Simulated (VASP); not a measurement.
AcSb, 2 atoms in the cell. Symmetry: Pm-3m, No. 221, cubic system. Conventional cell: a = 4.005 Å, b = 4.005 Å, c = 4.005 Å, α = 90.00°, β = 90.00°, γ = 90.00°. Within 4.6 Å of Ac (site symmetry m-3m) lie 8 Sb at 3.47 Å and 6 Ac at 4.00 Å. Within 4.6 Å of Sb (site symmetry m-3m) lie 8 Ac at 3.47 Å and 6 Sb at 4.00 Å. 

- Program: VASP 6.6.1
- Task: single point
- Functional: PBEsol
- Potentials or basis: VASP PAW PBE potentials, release 64 (Ac, Sb)
- Cutoff: 500 eV
- k mesh: 8 × 8 × 8
- Occupations: gaussian, width 0.05 eV
- Spin: no spin polarisation
- Dipole correction: no
- Further INCAR settings: ALGO = Normal; EDIFF = 1e-06; NBANDS = 15

Potentials or basis: VASP PAW PBE potentials, release 64 (Ac, Sb).

Launch:

```sh
$ cat potpaw_PBE.64/Ac/POTCAR potpaw_PBE.64/Sb/POTCAR > POTCAR
$ mpirun -np 1 vasp_std > vasp.out
```

Hardware: 1 thread of Intel(R) Xeon(R) Platinum 8559C (Emerald Rapids), on a shared host.

Estimate the wall time of this run.

Wall time 15 s on 1 thread of Intel(R) Xeon(R) Platinum 8559C (Emerald Rapids), on a shared host, peak memory 0.2 GiB. Counts: scf iterations 11, k points 35.
